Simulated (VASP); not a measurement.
Write the native input for VASP 6.6.1 that does the following.

* Task: single point
* Functional: PBE
* Potentials or basis: VASP PAW PBE potentials, release 64 (Co, Cl)
* Cutoff: 600 eV
* k mesh: 4 × 4 × 6
* Occupations: gaussian, width 0.1 eV
* Spin: collinear spin, ferromagnetic start
* Starting moments: [3.0, 3.0, 0.0] μB
* Dipole correction: no
* Further INCAR settings: ALGO = Normal; EDIFF = 1e-06; NBANDS = 24

The structure of Co2Cl lies in POSCAR:

```
Co2Cl
1.0
    4.0679708700      0.0000000000      0.0000000000
    0.0000000000      4.0679708700      0.0000000000
    0.0000000000      0.0000000000      3.5546510200
Co Cl
2 1
Direct
    0.0000000000      0.5000000000      0.0000000000
    0.5000000000      0.0000000000      0.0000000000
    0.0000000000      0.0000000000      0.0000000000
```

The cell was generated, and may not be a known phase.

One way to write it, as run:

INCAR

```
SYSTEM = Co2Cl
ALGO = Normal
EDIFF = 1E-6
ENCUT = 600
GGA = PE
GGA_COMPAT = .FALSE.
ISIF = 2
ISMEAR = 0
ISPIN = 2
LASPH = .TRUE.
LCHARG = .FALSE.
LMAXMIX = 4
LORBIT = 11
LREAL = .FALSE.
LWAVE = .FALSE.
MAGMOM = 3 3 0
NBANDS = 24
NELM = 200
PREC = Accurate
SIGMA = 0.1
```

KPOINTS

```
k-points
0
G
  4 4 6
  0 0 0
```

Potentials or basis: VASP PAW PBE potentials, release 64 (Co, Cl).

Run with:

```bash
$ cat potpaw_PBE.64/Co/POTCAR potpaw_PBE.64/Cl/POTCAR > POTCAR
$ mpirun -np 1 vasp_std > vasp.out
```

It gave:

```
Pressure                                              : 3.8 GPa
Net moment                                            : 3.06 μB per cell
Site moments                                          : Co +1.56; Cl +0.08 μB
Valence electrons inside the program's atomic spheres : Co 8.21; Cl 5.15
```

Caveat: the k points lie up to 0.39 Å⁻¹ apart.

It took 38 s on 1 thread of Intel(R) Xeon(R) Processor (Emerald Rapids) (shared host), peak memory 0.23 GiB.
